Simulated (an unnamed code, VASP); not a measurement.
Al5Cl: VASP beside the unnamed code

```
CELL_PARAMETERS angstrom
2.99106 0.00000 0.00000
0.00000 2.99106 0.00000
0.00000 0.00000 12.67002
ATOMIC_POSITIONS crystal
Al 0.50000 0.50000 0.33448
Al 0.50000 0.50000 0.66552
Al 0.00000 0.00000 0.17599
Al 0.00000 0.00000 0.82401
Al 0.00000 0.00000 0.50000
Cl 0.50000 0.50000 0.00000
```

Change from the starting cell: species swapped into the Hf5Pb type (P4/mmm, No. 123).

Alike in both runs: task relaxation of cell and atoms; functional PBE; k mesh 12 × 12 × 4; occupations gaussian, width 0.1 eV; no spin polarisation.

|  | VASP | unnamed code |
| --- | --- | --- |
| version | VASP 6.6.1 | unnamed code |
| potentials or method | VASP PAW PBE potentials, release 64 (Al, Cl) | scalar-relativistic, plane waves, PAW |
| plane-wave cutoff (eV) | 600 | 420 |
| valence electrons in the cell | 22 | 22 |

```tsv
	VASP	unnamed code	unnamed code less VASP
gap on the k mesh at the Fermi level, each at its own relaxed structure (eV)	none	none	-
relaxed volume (Å³/atom)	17.69	17.70	+0.009
relaxed length of the cell vector where the two differ most in proportion (Å)	11.750	11.743	-0.0071
```

A gap of «none» marks a metal or a gap that the smearing closes.

Noted on VASP's run: too few bands were computed for a metal, which touches its energy and stress.

How long it took:

- unnamed code: 150 s of wall time on 1 thread of an Intel Xeon at 2.5 GHz (Skylake/Cascade Lake), started by `dft run input.yaml --threads 1 --pin off --max-ram 2560MiB --backend cpu --events-out ev --progress --plain --runs-dir out`.

Each run was timed once on a shared host, so it is rough. The unnamed code's time covers its whole relaxation, of 7 steps. The unnamed code was a development build. These times show the scale of the cost.
